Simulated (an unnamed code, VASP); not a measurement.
**YSn3: VASP beside the unnamed code**

Contents of INCAR:

```
PREC = Accurate ; ENCUT = 520
EDIFF = 1E-6 ; ISMEAR = -1
SIGMA = 0.05 ; LREAL = F
LASPH = T ; NELM = 80
ALGO = Normal ; ISIF = 2
LWAVE = F ; LCHARG = F
GGA = PS ; NBANDS = 34
```

Contents of KPOINTS:

```
Automatic mesh
0
Gamma
  8 8 8
```

POSCAR

```
YSn3
1.0
    4.6029382155      0.0000000000      0.0000000000
    0.0000000000      4.6029382155      0.0000000000
    0.0000000000      0.0000000000      4.6029382155
Y Sn
1 3
Direct
    0.0000000000      0.0000000000      0.0000000000
    0.0000000000      0.5000000000      0.5000000000
    0.5000000000      0.0000000000      0.5000000000
    0.5000000000      0.5000000000      0.0000000000
```

Input for the unnamed code:

```yaml
crystal:
  lattice:
    - [4.6029382155, 0.0, 0.0]
    - [0.0, 4.6029382155, 0.0]
    - [0.0, 0.0, 4.6029382155]
  atoms:
    - { symbol: "Y", position: [0.0, 0.0, 0.0] }
    - { symbol: Sn, position: [0.0, 0.5, 0.5] }
    - { symbol: Sn, position: [0.5, 0.0, 0.5] }
    - { symbol: Sn, position: [0.5, 0.5, 0.0] }
kpoints:
  mp_grid: { grid: [8, 8, 8] }
  band_path:
    path:
      - [0.0, 0.0, 0.0]
      - [0.0, 0.5, 0.0]
      - [0.5, 0.5, 0.0]
      - [0.0, 0.0, 0.0]
      - [0.5, 0.5, 0.5]
      - [0.0, 0.5, 0.0]
      - [0.5, 0.5, 0.5]
      - [0.5, 0.5, 0.0]
    npoints: 5
scf:
  occupations: { method: fermi_dirac, width: 0.05 }
hamiltonian:
  xc: pbesol
  pseudopotentials: { kind: all_electron, lapw: { basis_error: 0.001 } }
output:
  forces: true
  stress: true
  eigenvalues: true
```

Alike in both runs: task single point; functional PBEsol; k mesh 8 × 8 × 8; occupations fermi-dirac, width 0.05 eV; no spin polarisation.

|  | VASP | unnamed code |
| --- | --- | --- |
| version | VASP 6.6.1 | unnamed code |
| potentials or method | VASP PAW PBE potentials, release 64 (Y_sv, Sn_d), cutoff 520 eV | all-electron LAPW, scalar-relativistic |

|  | VASP | unnamed code | unnamed code less VASP |
| --- | --- | --- | --- |
| pressure (GPa) | 1.8 | 1.9 | +0.07 |

VASP's potentials were made for PBE, not for PBEsol. The unnamed code ran all-electron here, and VASP with PAW potentials.

Time and hardware:

- unnamed code: 54 s of wall time on 1 thread of an Arm Neoverse V1, started by `dft run input.yaml --threads 1 --pin off --max-ram 4096MiB --backend cpu --events-out ev --progress --plain --runs-dir out`.

Each run was timed once on a shared host, so it is rough. A run may also have computed things that aren't shown. The unnamed code was a development build. These times show the scale of the cost.
